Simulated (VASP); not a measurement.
# KBr in VASP: a series of runs, part 2 of 2

VASP 6.6.1. Earlier steps stand in the parts before.

### Step 4. Single point, PBE (uniaxial z strain -1.1%)

The input, INCAR:

```
SYSTEM = KBr
PREC = Accurate ; ENCUT = 520
EDIFF = 1E-6 ; ISMEAR = -1
SIGMA = 0.02 ; LREAL = .FALSE.
LASPH = .TRUE. ; NELM = 60
ALGO = Normal ; ISIF = 2
LWAVE = .FALSE. ; LCHARG = .FALSE.
GGA = PE ; NBANDS = 15
```

The input, KPOINTS:

```
Automatic mesh
0
G
  6 6 6
  0 0 0
```

The input, POSCAR:

```
KBr
1.0
    0.0000000000      3.3024386828      3.2654513696
    3.3024386828      0.0000000000      3.2654513696
    3.3024386828      3.3024386828      0.0000000000
K Br
1 1
Direct
    0.0000000000      0.0000000000      0.0000000000
    0.5000000000      0.5000000000      0.5000000000
```

Potentials or basis: VASP PAW PBE potentials, release 64 (K_sv, Br).

Command:

```bash
cat potpaw_PBE.64/K_sv/POTCAR potpaw_PBE.64/Br/POTCAR > POTCAR
mpirun -np 1 vasp_std > vasp.out
```

OUTCAR:

```text
SYSTEM = KBr
   PREC = Accurate
   ENCUT = 520
   EDIFF = 1E-6
   ISMEAR = -1
   LREAL = .FALSE.
   LASPH = .TRUE.
   NELM = 60
   ISIF = 2
   GGA = PE

 ion  position               nearest neighbor table
   1  0.000  0.000  0.000-   2 3.27   2 3.27
   2  0.500  0.500  0.500-   1 3.27   1 3.27

  LATTYP: Found a body centered tetragonal cell.
 ALAT       =     4.6703535741
 C/A-ratio  =     1.3983743705

  Lattice vectors:

 A1 = (   0.0000000000,  -3.3024386828,  -3.2654513696)
 A2 = (   0.0000000000,   3.3024386828,  -3.2654513696)
 A3 = (   3.3024386828,   0.0000000000,   3.2654513696)

Analysis of symmetry for initial positions (statically):
=====================================================================
 Subroutine PRICEL returns:
 Original cell was already a primitive cell.

 Routine SETGRP: Setting up the symmetry group for a
 body centered tetragonal supercell.

 Subroutine GETGRP returns: Found 16 space group operations
 (whereof 16 operations were pure point group operations)
 out of a pool of 16 trial point group operations.

The static configuration has the point symmetry D_4h.

Analysis of symmetry for dynamics (positions and initial velocities):
=====================================================================
 Subroutine PRICEL returns:
 Original cell was already a primitive cell.

 Routine SETGRP: Setting up the symmetry group for a
 body centered tetragonal supercell.

 Subroutine GETGRP returns: Found 16 space group operations
 (whereof 16 operations were pure point group operations)
 out of a pool of 16 trial point group operations.

The dynamic configuration has the point symmetry D_4h.

 Subroutine INISYM returns: Found 16 space group operations
 (whereof 16 operations are pure point group operations),
 and found     1 'primitive' translations

----------------------------------------------------------------------------------------

                                     Primitive cell

  volume of cell :      71.2267

  direct lattice vectors                    reciprocal lattice vectors
     0.000000000  3.302438683  3.265451370    -0.151403265  0.151403265  0.153118189
     3.302438683  0.000000000  3.265451370     0.151403265 -0.151403265  0.153118189
     3.302438683  3.302438683  0.000000000     0.151403265  0.151403265 -0.153118189

  length of vectors
     4.644273237  4.644273237  4.670353574     0.263231984  0.263231984  0.263231984

  position of ions in fractional coordinates (direct lattice)
     0.000000000  0.000000000  0.000000000
     0.500000000  0.500000000  0.500000000

  ion indices of the primitive-cell ions
   primitive index   ion index
                 1           1
                 2           2

----------------------------------------------------------------------------------------

 KPOINTS: Automatic mesh

Automatic generation of k-mesh.
 Grid dimensions read from file:
 generate k-points for:    6    6    6

 Generating k-lattice:

  Cartesian coordinates                     Fractional coordinates (reciprocal lattice)
    -0.025233878  0.025233878  0.025519698     0.166666667  0.000000000  0.000000000
     0.025233878 -0.025233878  0.025519698     0.000000000  0.166666667  0.000000000
     0.025233878  0.025233878 -0.025519698    -0.000000000 -0.000000000  0.166666667

  Length of vectors
[... 39 lines left out ...]
   total plane-waves  NPLWV =  46656
   dimension x,y,z NGX =    36 NGY =   36 NGZ =   36
   dimension x,y,z NGXF=    72 NGYF=   72 NGZF=   72
   ions per type =               1   1
   NGX,Y,Z   is equivalent  to a cutoff of  12.89, 12.89, 12.81 a.u.
   NGXF,Y,Z  is equivalent  to a cutoff of  25.77, 25.77, 25.63 a.u.
 SYSTEM =  KBr
   PREC   = accura    normal or accurate (medium, high low for compatibility)
   ISTART =      0    job   : 0-new  1-cont  2-samecut
   ICHARG =      2    charge: 1-file 2-atom 10-const
   ISPIN  =      1    spin polarized calculation?
   LNONCOLLINEAR =      F non collinear calculations
   LSORBIT =      F    spin-orbit coupling
   LASPH  =      T    aspherical Exc in radial PAW
   ENCUT  =  520.0 eV  38.22 Ry    6.18 a.u.   8.64  8.64  8.68*2*pi/ulx,y,z
   NELM   =     60;   NELMIN=  2; NELMDL= -5     # of ELM steps
   EDIFF  = 0.1E-05   stopping-criterion for ELM
   LREAL  =      F    real-space projection
   EDIFFG = 0.1E-04   stopping-criterion for IOM
   NSW    =      0    number of steps for IOM
   IBRION =     -1    ionic relax: 0-MD 1-quasi-New 2-CG
   NFREE  =      0    steps in history (QN), initial steepest desc. (CG)
   ISIF   =      2    stress and relaxation
   ISYM   =      2    0-nonsym 1-usesym 2-fastsym
   POTIM  = 0.5000    time-step for ionic-motion
   TEBEG  =    0.0;   TEEND  =   0.0 temperature during run
   PSTRESS=    0.0 pullay stress
   NELECT =      16.0000    total number of electrons
   NUPDOWN=      -1.0000    fix difference up-down
   EMIN   =  10.00;   EMAX   =-10.00  energy-range for DOS
   EFERMI =   0.00;   METHOD = LEGACY
   ISMEAR =    -1;   SIGMA  =   0.02  broadening in eV -4-tet -1-fermi 0-gaus
   EFERMI_NEDOS =   21; number of points for ismear=-14 and -15
   IALGO  =     38    algorithm
   IMIX   =      4    mixing-type and parameters
     AMIX     =   0.40;   BMIX     =  1.00
     AMIX_MAG =   1.60;   BMIX_MAG =  1.00
  volume/ion in A,a.u.               =      35.61       240.33
  Fermi-wavevector in a.u.,A,eV,Ry     =   0.995178  1.880613 13.474916  0.990378
  Thomas-Fermi vector in A             =   2.127180
   LORBIT       =      0    0 simple, 1 ext, 2 COOP (PROOUT), +10 PAW based schemes
   GGA     = PE    functional components
   LHFCALC =     F    Hartree Fock is set to
   AEXX    =    0.0000 exact exchange contribution
   IVDW    =     0    specifies the selected vdW correction
   LEPSILON=     F    determine dielectric tensor
   LRPA    =     F    only Hartree local field effects (RPA)
 non-spin polarized calculation
  energy-cutoff  :      520.00
  volume of cell :       71.23
 maximum number of plane-waves:      1936
 NGX is ok and might be reduce to    36

 number of electron      15.9999998 magnetization

 Free energy of the ion-electron system (eV)
  ---------------------------------------------------
  ext. energy  EPLUGINS =         0.00000000
  ---------------------------------------------------
  free energy    TOTEN  =        -6.21098659 eV

  energy without entropy =       -6.21098659  energy(sigma->0) =       -6.21098659

 E-fermi :  -1.2718     XC(G=0):  -7.4067

 val. band max:       -1.7005089864   @ k =   0.0000   0.0000   0.0000
 cond. band min:       2.7536133284   @ k =   0.0000   0.0000   0.0000
 fundamental gap:      4.4541223148
 Fermi energy:        -1.2717741851

 k-point     1 :       0.0000    0.0000    0.0000
  band No.  band energies     occupation
      1     -29.4660      2.00000
      2     -14.0080      2.00000
      3     -12.9443      2.00000
      4     -12.9441      2.00000
      5     -12.9441      2.00000
      6      -1.7064      2.00000
      7      -1.7064      2.00000
      8      -1.7005      2.00000
      9       2.7536      0.00000
     10       5.8786      0.00000
     11       5.8786      0.00000
     12       5.9481      0.00000
     13       6.7047      0.00000
     14       6.7569      0.00000
[... 401 lines left out ...]
      2     -13.9933      2.00000
      3     -13.0060      2.00000
      4     -12.9729      2.00000
      5     -12.9034      2.00000
      6      -2.5235      2.00000
      7      -2.1371      2.00000
      8      -2.0021      2.00000
      9       4.5840      0.00000
     10       5.7802      0.00000
     11       7.2518      0.00000
     12       7.8695      0.00000
     13       8.1021      0.00000
     14       8.7881      0.00000
     15       9.2708      0.00000

 [... further k-points ...]

------------------------ aborting loop because EDIFF is reached ----------------------------------------

  FORCE on cell =-STRESS in cart. coord.  units (eV):
  Direction    XX          YY          ZZ          XY          YZ          ZX
  --------------------------------------------------------------------------------------
  -------------------------------------------------------------------------------------
  Total        0.3490402      0.3490402      0.5276140      0.0000000     -0.0000000     -0.0000000
  in kB        7.8513317      7.8513317     11.8681808      0.0000000     -0.0000000     -0.0000000
  external PRESSURE =       9.1902814 kB  Pullay stress =       0.0000000 kB

 VOLUME and BASIS-vectors are now :
 -----------------------------------------------------------------------------
  energy-cutoff  :      520.00
  volume of cell :       71.23
      direct lattice vectors                 reciprocal lattice vectors
     0.000000000  3.302438683  3.265451370    -0.151403265  0.151403265  0.153118189
     3.302438683  0.000000000  3.265451370     0.151403265 -0.151403265  0.153118189
     3.302438683  3.302438683  0.000000000     0.151403265  0.151403265 -0.153118189

 POSITION                                       TOTAL-FORCE (eV/Angst)
 -----------------------------------------------------------------------------------
      0.00000      0.00000      0.00000         0.000000      0.000000      0.000000
      3.30244      3.30244      3.26545        -0.000000     -0.000000      0.000000
 -----------------------------------------------------------------------------------
    total drift:                                0.000000      0.000000      0.000000

  FREE ENERGIE OF THE ION-ELECTRON SYSTEM (eV)
  ---------------------------------------------------
  free  energy   TOTEN  =        -6.2109865881 eV

  energy  without entropy=       -6.2109865881  energy(sigma->0) =       -6.21098659
```

stdout:

```text
POSCAR found type information on POSCAR K Br
 POSCAR found :  2 types and       2 ions
 scaLAPACK will be used
 LDA part: xc-table for (Slater+PW92), standard interpolation
 POSCAR, INCAR and KPOINTS ok, starting setup
 FFT: planning ... GRIDC
 FFT: planning ... GRID_SOFT
 FFT: planning ... GRID
 WAVECAR not read
 entering main loop
```

Run time: 48 s. Hardware: 1 thread of AMD EPYC 7R43 (Zen 3), shared host; peak memory 0.18 GiB.

Results:

```yaml
Free_energy: -6.2110 eV
Pressure: 0.9 GPa
Band_gap_on_the_k_mesh: 4.45 eV
```

Caveat: the cell differs from its parent crystal (uniaxial z strain -1.1%).

### Step 5. Single point, r2SCAN (uniaxial z strain -1.1%)

POSCAR is that of step 4.

The input, INCAR.step1:

```
SYSTEM = KBr
  ALGO = Normal
  EDIFF = 1E-4
  ENCUT = 520
  GGA = PE
  ISMEAR = 0
  LASPH = .True.
  LCHARG = .False.
  LREAL = .False.
  LWAVE = .True.
  NBANDS = 15
  NELM = 60
  PREC = Accurate
  SIGMA = 0.01
```

The input, INCAR.step2:

```
SYSTEM = KBr
  ALGO = Normal
  EDIFF = 1E-6
  ENCUT = 520
  ISIF = 2
  ISMEAR = 0
  ISTART = 1
  LASPH = .True.
  LCHARG = .False.
  LMIXTAU = .True.
  LREAL = .False.
  LWAVE = .False.
  METAGGA = R2SCAN
  NBANDS = 15
  NELM = 60
  PREC = Accurate
  SIGMA = 0.01
```

The input, KPOINTS:

```
k-points
0
Gamma
  6 6 6
  0 0 0
```

Command:

```bash
cat potpaw_PBE.64/K_sv/POTCAR potpaw_PBE.64/Br/POTCAR > POTCAR
cp INCAR.step1 INCAR
mpirun -np 1 vasp_std > vasp.out
cp INCAR.step2 INCAR
mpirun -np 1 vasp_std > vasp.out
```

Wall time 3.6 min (1 thread of AMD EPYC 7R43 (Zen 3), shared host); peak memory 0.19 GiB.

The run converged. Its results:

| Quantity | Value |
| --- | --- |
| Free energy | -23.2472 eV |
| Pressure | 0.2 GPa |
| Band gap on the k mesh | 5.10 eV |

Stress tensor (GPa, compression positive):
```
0.08 0.00 0.00
0.00 0.08 0.00
0.00 0.00 0.50
```

Levels at points of the mesh, in eV from the valence-band top:
| k point | band 6 | band 7 | band 8 | band 9 | band 10 | band 11 |
| --- | --- | --- | --- | --- | --- | --- |
| (0.00, 0.00, 0.00) | -0.01 | -0.01 | 0.00 | 5.10 | 8.21 | 8.21 |
| (0.50, 0.00, 0.00) | -1.19 | -0.34 | -0.34 | 7.15 | 8.90 | 10.55 |
| (0.50, 0.50, 0.00) | -0.83 | -0.31 | -0.31 | 6.33 | 8.07 | 10.22 |
| (0.50, 0.00, 0.50) | -0.84 | -0.29 | -0.29 | 6.35 | 8.06 | 10.16 |

Caveat: the cell differs from its parent crystal (uniaxial z strain -1.1%); the PAW data sets were made with another functional, which shifts forces and pressure a little.

### Step 6. Summary

```tsv
level	cell	smearing	gap on the mesh (eV)	pressure (GPa)
PBE	a = 4.595 Å, angles 60.0°, 2 atoms	fermi-dirac 0.02 eV	4.56	1.6
r2SCAN	a = 4.595 Å, angles 60.0°, 2 atoms	gaussian 0.01 eV	5.22	0.9
PBE	a = 4.644, b = 4.644, c = 4.670 Å, angles 59.8, 59.8, 60.4°, 2 atoms	fermi-dirac 0.02 eV	4.45	0.9
r2SCAN	a = 4.644, b = 4.644, c = 4.670 Å, angles 59.8, 59.8, 60.4°, 2 atoms	gaussian 0.01 eV	5.10	0.2
```

Alike in all rows: task single point; potentials or basis VASP PAW PBE potentials, release 64 (K_sv, Br); no spin polarisation; k mesh 6 × 6 × 6; cutoff (eV) 520.

Caveats: the PAW data sets were made with another functional, which shifts forces and pressure a little (at least some runs).

Total energies depend on the potentials used, so only differences within one code and one set of settings carry meaning.
